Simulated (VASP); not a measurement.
Here is a VASP 6.6.1 calculation.

Contents of INCAR:

```
SYSTEM = Ag
  PREC = Accurate
  ENCUT = 520
  EDIFF = 1E-7
  ISMEAR = -1
  SIGMA = 0.05
  LREAL = .FALSE.
  LASPH = .TRUE.
  NELM = 100
  ALGO = Normal
  ISIF = 2
  LWAVE = .FALSE.
  LCHARG = .FALSE.
  GGA = PE
  NBANDS = 12
```

KPOINTS

```
regular mesh
0
G
  12 12 12
  0 0 0
```

File POSCAR:

```
Ag
1.0
    2.7786983616      0.0000000000      0.0000000000
    0.0000000000      2.7786983616      0.0000000000
    0.0000000000      0.0000000000      2.7786983616
Ag
1
Direct
    0.0000000000      0.0000000000      0.0000000000
```

Potentials or basis: VASP PAW PBE potentials, release 64 (Ag).

The run is started by

```sh
$ cat potpaw_PBE.64/Ag/POTCAR > POTCAR
$ mpirun -np 1 vasp_std > vasp.out
```

Q: Predict the pressure.

A: -1.9 GPa.

Timing: the PBE single point behind this took 8.3 s of wall time on one MPI rank of Intel Xeon 6975P-C (Granite Rapids). The host was shared with other jobs, which can slow a run.
